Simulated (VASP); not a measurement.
Crystal: CmAs.

```xyz
2
Lattice="0.0000 3.0272 3.0272 3.0272 0.0000 3.0272 3.0272 3.0272 0.0000" Properties=species:S:1:pos:R:3 pbc="T T T"
Cm    3.0272    3.0272    3.0272
As    0.0000    0.0000    0.0000
```

Base run:

| Property | Result |
| --- | --- |
| Program | VASP 6.6.1 |
| Functional | PBE |
| Potentials or basis | VASP PAW PBE potentials, release 64 (Cm, As) |
| Cutoff | 500 eV |
| k mesh | 6 × 6 × 6 |
| Occupations | gaussian, width 0.05 eV |
| Spin | collinear spin |
| Starting moments | [7.0, 0.0] μB |
| Hubbard terms | Cm f U = 2.0 eV |

Its results: band gap on the k mesh zero (filled and empty bands overlap); pressure -3.2 GPa; net moment 7.00 μB per cell; site moments Cm +6.84; As -0.10 μB.

**Question.** The run is repeated on the same cell with these changes: k mesh from 6 × 6 × 6 to 4 × 4 × 4. What comes out?

**Answer.** Band gap on the k mesh zero (filled and empty bands overlap); pressure -2.7 GPa; net moment 7.00 μB per cell; site moments Cm +6.83; As -0.09 μB.

Caveats: some runs use coarse meshes; the magnetic or orbital state may not be the lowest; spin-orbit coupling is left out, which moves the levels of the heavy elements; the U is typed as a test and isn't derived for this compound; the cell stands under tension (at least some runs).

Of two timed runs behind this (PBE+U single point; inputs of 2 atoms), the shorter took 2 min of wall time and the longer 2.7 min, on one MPI rank of Intel Xeon 8259CL. Launch command: `mpirun -np 1 vasp_std > vasp.out`. The hosts were shared, so the times are rough.
